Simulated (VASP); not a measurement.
Set up this calculation in VASP 6.6.1, as the native input.

* Task: single point
* Functional: PBE
* Dispersion: D3(BJ)
* Potentials or basis: VASP PAW PBE potentials, release 64 (Zr_sv, S)
* Cutoff: 500 eV
* k mesh: 7 × 5 × 2
* Occupations: gaussian, width 0.05 eV
* Spin: no spin polarisation
* Dipole correction: no
* Further INCAR settings: ALGO = Normal; EDIFF = 1e-06; NBANDS = 60

The structure of ZrS2 lies in POSCAR:

```
ZrS2
1.0
    1.8177468622     -3.1484299206      0.0000000000
    0.0000000000      0.0000000000     -5.7220639572
   10.9064811732      6.2968598413     -2.1457739840
Zr S
4 8
Direct
    0.5000000000     -0.0468750000      0.1250000000
    0.0000000000     -0.1406250000      0.3750000000
    0.5000000000     -0.2343750000      0.6250000000
    0.0000000000     -0.3281250000      0.8750000000
    0.5000000000      0.3854063549      0.9583333333
    0.0000000000      0.6666563549      0.2083333333
    0.5000000000      0.5729063549      0.4583333333
    0.0000000000      0.4791563549      0.7083333333
    1.0000000000      0.2395936451      0.0416666667
    0.5000000000      0.1458436451      0.2916666667
    0.0000000000      0.0520936451      0.5416666667
    0.5000000000     -0.0416563549      0.7916666667
```

This cell differs from its parent crystal: the part above a cut slid along it.

The input as run:

INCAR

```
ALGO = Normal
EDIFF = 1E-6
ENCUT = 500
GGA = PE
GGA_COMPAT = F
ISIF = 2
ISMEAR = 0
IVDW = 12
LASPH = T
LCHARG = F
LREAL = F
LWAVE = F
NBANDS = 60
NELM = 120
PREC = Accurate
SIGMA = 0.05
```

KPOINTS

```
k-points
0
Gamma
  7 5 2
```

Potentials or basis: VASP PAW PBE potentials, release 64 (Zr_sv, S).

Command:

```console
$ cat potpaw_PBE.64/Zr_sv/POTCAR potpaw_PBE.64/S/POTCAR > POTCAR
$ mpirun -np 1 vasp_std > vasp.out
```

Results of the run:

```
Pressure                   : 1.0 GPa
Largest force              : 2.833 eV/Å
Band gap on the k mesh     : zero (bands 48 and 49 overlap by 0.17 eV)
Dispersion energy per atom : -0.362 eV
```

Caveat: the cell differs from its parent crystal (the part above a cut slid along it); forces of over 1 eV/Å act on the atoms, so gaps and moduli don't describe the material at rest.

It took 7.2 min on 1 thread of Oxide Virtual Turin-like Processor, on a shared host, peak memory 0.42 GiB.
